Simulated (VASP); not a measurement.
# CoO: single point with PBE+U

CoO:

```
CELL_PARAMETERS angstrom
1.50547 0.86918 2.43993
-1.50547 0.86918 2.43993
0.00000 -1.73837 2.43993
ATOMIC_POSITIONS crystal
Co 0.01661 0.98339 0.00000
O 0.50000 0.50000 0.50000
```

```yaml
Program: VASP 6.6.1
Task: single point
Functional: PBE
Potentials_or_basis: VASP PAW PBE potentials, release 64 (Co_sv, O)
Cutoff: 700 eV
k_mesh: 12 × 12 × 12
Occupations: gaussian, width 0.05 eV
Spin: collinear spin, ferromagnetic start
Starting_moments: "[2.6, 0.23] μB"
Hubbard_terms: Co d U = 3.32 eV
Dipole_correction: no
Further_INCAR_settings: ALGO = Normal; EDIFF = 1e-06; NBANDS = 22
```

- Pressure: 2.9 GPa
- Largest force: 0.241 eV/Å
- Band gap on the k mesh: zero (filled and empty bands overlap)
- Net moment: 3.00 μB per cell
- Site moments: Co +2.68; O +0.25 μB
- Valence electrons inside the program's atomic spheres: Co 14.89; O 5.01

Forces on the atoms (eV/Å):
```
Co  -0.241  0.000  0.000
O    0.241  0.000  0.000
```

Stress tensor (GPa, compression positive):
```
 4.30  0.00  0.00
 0.00  2.13 -2.71
 0.00 -2.71  2.21
```

Levels at points of the mesh, in eV from the Fermi level:
Spin up:
| k point | band 11 | band 12 | band 13 | band 14 | band 15 | band 16 |
| --- | --- | --- | --- | --- | --- | --- |
| (0.00, 0.00, 0.00) | -2.99 | -2.92 | -2.87 | 1.05 | 16.79 | 17.58 |
| (0.50, 0.00, 0.00) | -2.91 | -0.59 | -0.47 | 5.09 | 9.43 | 13.37 |
| (0.00, 0.00, 0.50) | -3.19 | -0.55 | -0.50 | 5.07 | 9.43 | 13.43 |
| (0.50, 0.50, 0.00) | -4.01 | -3.81 | -3.47 | 5.85 | 9.94 | 11.33 |
| (0.50, 0.00, 0.50) | -3.87 | -3.80 | -3.07 | 5.82 | 10.00 | 11.18 |
| (0.50, 0.50, 0.50) | -2.55 | -0.59 | -0.50 | 5.07 | 9.54 | 13.26 |
Spin down:
| k point | band 7 | band 8 | band 9 | band 10 | band 11 | band 12 | band 13 | band 14 |
| --- | --- | --- | --- | --- | --- | --- | --- | --- |
| (0.00, 0.00, 0.00) | -2.55 | -2.50 | -2.29 | -0.92 | -0.92 | 1.24 | 1.57 | 1.58 |
| (0.50, 0.00, 0.00) | -4.45 | -4.27 | -1.30 | 0.02 | 0.43 | 3.70 | 3.99 | 5.35 |
| (0.00, 0.00, 0.50) | -4.45 | -4.23 | -1.38 | 0.00 | 0.43 | 3.68 | 3.97 | 5.38 |
| (0.50, 0.50, 0.00) | -3.88 | -3.76 | -3.02 | -0.09 | 0.29 | 2.15 | 2.18 | 6.77 |
| (0.50, 0.00, 0.50) | -3.84 | -3.77 | -2.53 | -0.78 | 0.30 | 1.86 | 2.44 | 6.75 |
| (0.50, 0.50, 0.50) | -4.48 | -4.41 | -1.05 | 0.29 | 0.33 | 3.66 | 3.90 | 5.35 |

Eigenvalues of the final occupation matrices:
```
    site  spin  trace               eigenvalues
site 1 d     1   4.68  0.92 0.93 0.93 0.96 0.96
site 1 d     2   2.02  0.09 0.10 0.46 0.46 0.90
```

Run time: 11 min on 1 thread of Intel(R) Xeon(R) 6975P-C (Granite Rapids), with other jobs on the host, peak memory 0.54 GiB.

Caveat: a cell with one magnetic atom can't hold antiferromagnetic order, which such compounds often take. The state reached can hang on the start; a lower one may exist.
